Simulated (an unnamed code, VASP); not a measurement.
**One calculation of HfO2, two programs**

```
Hf O
1.0
     3.09594    0.00000    0.00000
    -1.54797    2.68116    0.00000
     0.00000    0.00000   29.68409
Hf O
1 2
Direct
  0.33333 0.66667 0.30319
  0.66667 0.33333 0.34204
  0.66667 0.33333 0.26435
```

Alike in both runs: task single point; functional PBE; k mesh 12 × 12 × 1; occupations fermi-dirac, width 0.02 eV; no spin polarisation.

```csv
,VASP,unnamed code
version,VASP 6.6.1,unnamed code
potentials or method,"VASP PAW PBE potentials, release 64 (Hf_pv, O)","plane waves, PAW"
plane-wave cutoff (eV),520,420
valence electrons in the cell,22,38
```

VASP gave:

| Property | Result |
| --- | --- |
| gap on the k mesh at the Fermi level (eV) | 2.02 |
| rms of the force components (eV/Å) | 0.134 |

Question: What did the unnamed code give for the same quantities?

Answer: gap on the k mesh at the Fermi level (eV): 2.06; rms of the force components (eV/Å): 0.205.

Atom by atom the forces differ by 0.071 eV/Å (rms over components). VASP's potentials hold 22 valence electrons a cell and the unnamed code's 38, so a difference there can come from the potentials and not from the codes. The unnamed code's warnings: xc potential rough in thin density.

Spin-orbit coupling is off throughout.

Cost of the runs:

- unnamed code: 5.5 s of wall time on 2 threads of an AMD EPYC 7R13 (Zen 3), started by `dft run input.yaml --threads 2 --pin off --max-ram 20275MiB --backend cpu --events-out ev --progress --plain --runs-dir out`.

Each run was timed once on a host shared with other jobs, which can slow it. A time includes anything else that the run computed. The unnamed code was a development build.
